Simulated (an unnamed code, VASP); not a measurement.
Two plane-wave programs on AlRu

```
Al Ru
1.0
     3.09149    0.58488    0.58488
     0.58488    3.09149    0.58488
     0.58488    0.58488    3.09149
Al Ru
1 1
Direct
  0.00000 0.00000 0.00000
  0.50000 0.50000 0.50000
```

Alike in both runs: task single point; functional r2SCAN; k mesh 22 × 22 × 22; occupations gaussian, width 0.15 eV; no spin polarisation.

```csv
,VASP,unnamed code
version,VASP 6.6.1,unnamed code
potentials or method,"VASP PAW PBE potentials, release 64 (Al, Ru_pv)","scalar-relativistic, plane waves, PAW"
plane-wave cutoff (eV),520,500
valence electrons in the cell,17,19
```

|  | VASP | unnamed code | unnamed code less VASP |
| --- | --- | --- | --- |
| gap on the k mesh at the Fermi level (eV) | none | none | - |
| pressure (GPa) | 21.0 | 20.7 | -0.25 |
| traceless stress, the component that is largest in VASP (GPa) | -10.02 | -9.95 | +0.068 |

VASP's potentials were made for PBE, not for r2SCAN. A gap of «none» marks a metal or a gap that the smearing closes. The functional is the same, so the differences come from potentials, cutoffs and numerics. VASP's potentials hold 17 valence electrons a cell and the unnamed code's 19, so a difference there can come from the potentials and not from the codes.

Time and hardware:

|  | VASP | unnamed code |
| --- | --- | --- |
| wall time | not given | 31 s |
| run on | 1 core | 1 thread |
| processor | Intel Xeon 8259CL | Intel Xeon at 2.7 GHz |
| launch command | `mpirun -np 1 vasp_std > vasp.out` | `dft run input.yaml --threads 1 --pin off --max-ram 2560MiB --backend cpu --events-out ev --progress --plain --runs-dir out` |

Each run was timed once on a shared host, so it is rough. A time includes anything else that the run computed. The unnamed code was a development build. These times show the scale of the cost.
